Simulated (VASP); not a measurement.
# Cr3GeSe (P-42_1m) in VASP: further runs, part 2 of 2

VASP 6.6.1. The steps go on from the part before.

### Step 4. Single point, PBEsol+U

INCAR

```
PREC = Accurate
ENCUT = 520
EDIFF = 1E-6
ISMEAR = 1
SIGMA = 0.0201
LREAL = False
LASPH = True
NELM = 150
ALGO = Normal
ISIF = 2
LWAVE = False
LCHARG = False
LMAXMIX = 4
LDAU = True
LDAUTYPE = 2
LDAUL = 2 -1 -1
LDAUU = 1 0 0
LDAUJ = 0 0 0
LDAUPRINT = 1
GGA = PS
NBANDS = 67
```

KPOINTS

```
Automatic mesh
0
Gamma
  3 3 4
```

POSCAR

```
Cr3GeSe
1.0
    5.8983140000      0.0000000000      0.0000000000
    0.0000000000      5.8983140000      0.0000000000
    0.0000000000      0.0000000000      4.4026120000
Cr Ge Se
6 2 2
Direct
    0.2041000000      0.7041000000      0.0655000000
    0.7041000000      0.7959000000      0.9345000000
    0.7959000000      0.2959000000      0.0655000000
    0.2959000000      0.2041000000      0.9345000000
    0.0000000000      0.0000000000      0.5000000000
    0.5000000000      0.5000000000      0.5000000000
    0.0000000000      0.5000000000      0.5480000000
    0.5000000000      0.0000000000      0.4520000000
    0.0000000000      0.0000000000      0.0000000000
    0.5000000000      0.5000000000      0.0000000000
```

Potentials or basis: VASP PAW PBE potentials, release 64 (Cr_pv, Ge_d, Se).

The run is started by

```console
$ cat potpaw_PBE.64/Cr_pv/POTCAR potpaw_PBE.64/Ge_d/POTCAR potpaw_PBE.64/Se/POTCAR > POTCAR
$ mpirun -np 1 vasp_std > vasp.out
```

OUTCAR:

```text
PREC = Accurate
   ENCUT = 520
   EDIFF = 1E-6
   ISMEAR = 1
   LREAL = False
   LASPH = True
   NELM = 150
   ISIF = 2
   GGA = PS

 ion  position               nearest neighbor table
   1  0.204  0.704  0.066-   9 2.14  10 2.14   7 2.72   7 2.84   5 2.86   6 2.86   8 3.00   4 3.05
                             2 3.05   4 3.05   2 3.05
   2  0.704  0.796  0.934-   9 2.14  10 2.14   8 2.72   8 2.84   6 2.86   5 2.86   7 3.00   1 3.05
                             3 3.05   3 3.05   1 3.05
   3  0.796  0.296  0.066-   9 2.14  10 2.14   7 2.72   7 2.84   5 2.86   6 2.86   8 3.00   4 3.05
                             2 3.05   2 3.05   4 3.05
[... 1047 lines left out ...]
  external PRESSURE =      12.4137795 kB  Pullay stress =       0.0000000 kB

 VOLUME and BASIS-vectors are now :
 -----------------------------------------------------------------------------
  energy-cutoff  :      520.00
  volume of cell :      153.17
      direct lattice vectors                 reciprocal lattice vectors
     5.898314000  0.000000000  0.000000000     0.169539974  0.000000000  0.000000000
     0.000000000  5.898314000  0.000000000     0.000000000  0.169539974  0.000000000
     0.000000000  0.000000000  4.402612000     0.000000000  0.000000000  0.227137890

 POSITION                                       TOTAL-FORCE (eV/Angst)
 -----------------------------------------------------------------------------------
      1.20385      4.15300      0.28837        -1.031929     -1.031929      1.338493
      4.15300      4.69447      4.11424        -1.031929      1.031929     -1.338493
      4.69447      1.74531      0.28837         1.031929      1.031929      1.338493
      1.74531      1.20385      4.11424         1.031929     -1.031929     -1.338493
      0.00000      0.00000      2.20131         0.000000      0.000000      0.000000
      2.94916      2.94916      2.20131         0.000000      0.000000      0.000000
      0.00000      2.94916      2.41263         0.000000      0.000000     -0.163518
      2.94916      0.00000      1.98998         0.000000      0.000000      0.163518
      0.00000      0.00000      0.00000         0.000000     -0.000000      0.000000
      2.94916      2.94916      0.00000         0.000000     -0.000000      0.000000
 -----------------------------------------------------------------------------------
    total drift:                                0.000000      0.000000     -0.000000

  FREE ENERGIE OF THE ION-ELECTRON SYSTEM (eV)
  ---------------------------------------------------
  free  energy   TOTEN  =       -63.1702254603 eV

  energy  without entropy=      -63.1683801668  energy(sigma->0) =      -63.16961036
```

OSZICAR:

```text
N       E                     dE             d eps       ncg     rms          rms(c)
DAV:   1     0.158560684937E+04    0.15856E+04   -0.57851E+04  1509   0.321E+03
DAV:   2     0.157687925886E+03   -0.14279E+04   -0.13925E+04  1206   0.921E+02
DAV:   3    -0.526200617965E+02   -0.21031E+03   -0.19989E+03  1318   0.247E+02
DAV:   4    -0.723933618362E+02   -0.19773E+02   -0.18766E+02  1588   0.745E+01
DAV:   5    -0.732345299490E+02   -0.84117E+00   -0.81758E+00  1524   0.155E+01    0.349E+01
DAV:   6    -0.708132601070E+02    0.24213E+01   -0.17927E+02  1485   0.604E+01    0.337E+01
DAV:   7    -0.863697299878E+02   -0.15556E+02   -0.16256E+02  1637   0.643E+01    0.501E+01
DAV:   8    -0.637722084590E+02    0.22598E+02   -0.56720E+01  1632   0.375E+01    0.120E+01
DAV:   9    -0.632911069662E+02    0.48110E+00   -0.66720E+00  1588   0.944E+00    0.592E+00
DAV:  10    -0.632506652140E+02    0.40442E-01   -0.10203E+00  1609   0.532E+00    0.439E+00
DAV:  11    -0.631761691164E+02    0.74496E-01   -0.42435E-01  1609   0.367E+00    0.152E+00
DAV:  12    -0.631740549404E+02    0.21142E-02   -0.19415E-02  1417   0.834E-01    0.984E-01
DAV:  13    -0.631702676759E+02    0.37873E-02   -0.17619E-02  1582   0.716E-01    0.138E-01
DAV:  14    -0.631702369756E+02    0.30700E-04   -0.96362E-04  1425   0.201E-01    0.106E-01
DAV:  15    -0.631702440651E+02   -0.70896E-05   -0.31476E-04  1708   0.119E-01    0.816E-02
DAV:  16    -0.631702275644E+02    0.16501E-04   -0.51713E-05  1652   0.576E-02    0.259E-02
DAV:  17    -0.631702255760E+02    0.19884E-05   -0.73995E-06  1364   0.235E-02    0.104E-02
DAV:  18    -0.631702254603E+02    0.11571E-06   -0.13440E-06   796   0.839E-03
   1 F= -.63170225E+02 E0= -.63169610E+02  d E =-.184529E-02
```

Run time: 2.6 min. Hardware: 1 thread of Intel Xeon Platinum 8259CL at 2.50GHz (Skylake/Cascade Lake), shared host; peak memory 0.31 GiB.

Results:

```yaml
Free_energy: -63.1702 eV
Pressure: 1.2 GPa
Largest_force: 1.980 eV/Å
Band_gap_on_the_k_mesh: zero (bands 56 and 57 overlap by 0.28 eV)
```

Forces in eV/Å, atoms in the order of the input:
```
Cr  -1.032 -1.032  1.338
Cr  -1.032  1.032 -1.338
Cr   1.032  1.032  1.338
Cr   1.032 -1.032 -1.338
Cr   0.000  0.000  0.000
Cr   0.000  0.000  0.000
Ge   0.000  0.000 -0.164
Ge   0.000  0.000  0.164
Se   0.000  0.000  0.000
Se   0.000  0.000  0.000
```

Eigenvalues of the final occupation matrices:
```
    site  spin  trace               eigenvalues
site 1 d     1   2.22  0.35 0.41 0.44 0.48 0.54
site 1 d     2   2.22  0.35 0.41 0.44 0.48 0.54
site 2 d     1   2.22  0.35 0.41 0.44 0.48 0.54
site 2 d     2   2.22  0.35 0.41 0.44 0.48 0.54
site 3 d     1   2.22  0.35 0.41 0.44 0.48 0.54
site 3 d     2   2.22  0.35 0.41 0.44 0.48 0.54
site 4 d     1   2.22  0.35 0.41 0.44 0.48 0.54
site 4 d     2   2.22  0.35 0.41 0.44 0.48 0.54
site 5 d     1   2.19  0.30 0.43 0.43 0.45 0.59
site 5 d     2   2.19  0.30 0.43 0.43 0.45 0.59
site 6 d     1   2.19  0.30 0.43 0.43 0.45 0.59
site 6 d     2   2.19  0.30 0.43 0.43 0.45 0.59
```

Caveat: the stress differs along the axes, from -3 to 3 GPa; the PAW data sets were made with another functional, which shifts forces and pressure a little; the run has no spin polarisation; U without spin polarisation on a metal has little footing. Spin polarisation is off, so any magnetic state and its effect on volume and gap are missing.

### Step 5. Single point, PBE

INCAR

```
PREC = Accurate ; ENCUT = 520
EDIFF = 1E-6 ; ISMEAR = 0
SIGMA = 0.005 ; LREAL = False
LASPH = True ; NELM = 100
ALGO = Normal ; ISIF = 2
LWAVE = False ; LCHARG = True
GGA = PE ; LELF = True
LVHAR = True ; NBANDS = 67
ISYM = 0
```

KPOINTS

```
regular mesh
0
Gamma
  3 3 4
```

POSCAR is that of step 4.

The run is started by

```console
$ cat potpaw_PBE.64/Cr_pv/POTCAR potpaw_PBE.64/Ge_d/POTCAR potpaw_PBE.64/Se/POTCAR > POTCAR
$ mpirun -np 1 vasp_std > vasp.out
```

Run time: 5.3 min. Hardware: 1 thread of Intel Xeon Platinum 8259CL at 2.50GHz (Skylake/Cascade Lake), shared host; peak memory 0.36 GiB.

Results (log left out):

```
Free energy            : -64.2950 eV
Pressure               : 6.9 GPa
Largest force          : 2.094 eV/Å
Band gap on the k mesh : zero (bands 56 and 57 overlap by 0.32 eV)
```

Forces on the atoms (eV/Å):
```
Cr  -1.117 -1.117  1.374
Cr  -1.117  1.117 -1.374
Cr   1.117  1.117  1.374
Cr   1.117 -1.117 -1.374
Cr   0.000  0.000  0.000
Cr   0.000  0.000  0.000
Ge   0.000  0.000 -0.152
Ge   0.000  0.000  0.152
Se   0.000  0.000  0.000
Se   0.000  0.000  0.000
```

Stress tensor (GPa, compression positive):
```
8.91 0.00 0.00
0.00 8.91 0.00
0.00 0.00 2.97
```

Levels at points of the mesh, in eV from the Fermi level:
```
           k point  band 54  band 55  band 56  band 57  band 58  band 59
(0.00, 0.00, 0.00)    -0.29    -0.18    -0.14    -0.03    -0.03     0.16
(0.00, 0.00, 0.50)    -0.43    -0.43    -0.35    -0.26    -0.14     0.14
```

Caveat: the stress differs along the axes, from 3 to 9 GPa; the run has no spin polarisation; forces of over 1 eV/Å act on the atoms, so gaps and moduli don't describe the material at rest.

### Step 6. Overview

| level | U | smearing | gap on the mesh (eV) | pressure (GPa) | largest force (eV/Å) |
| --- | --- | --- | --- | --- | --- |
| PBE | - | methfessel-paxton 0.0201 eV | none | 6.9 | 2.09 |
| PBEsol+U | Cr d U = 1.0 eV | methfessel-paxton 0.0201 eV | none | 1.2 | 1.98 |
| PBE | - | gaussian 0.005 eV | none | 6.9 | 2.09 |

Alike in all rows: task single point; potentials or basis VASP PAW PBE potentials, release 64 (Cr_pv, Ge_d, Se); no spin polarisation; cell as given; k mesh 3 × 3 × 4; cutoff (eV) 520.

The pressure there spans 1.2 GPa (PBEsol+U) to 6.9 GPa (PBE); a positive pressure means that this level wants a larger cell, a negative one a smaller.

Caveats: the run has no spin polarisation; the stress differs along the axes, from 3 to 9 GPa (at least some runs); forces of over 1 eV/Å act on the atoms, so gaps and moduli don't describe the material at rest (at least some runs); the stress differs along the axes, from -3 to 3 GPa (at least some runs); the PAW data sets were made with another functional, which shifts forces and pressure a little (at least some runs); U without spin polarisation on a metal has little footing (at least some runs).

Total energies depend on the potentials used, so only differences within one code and one set of settings carry meaning.
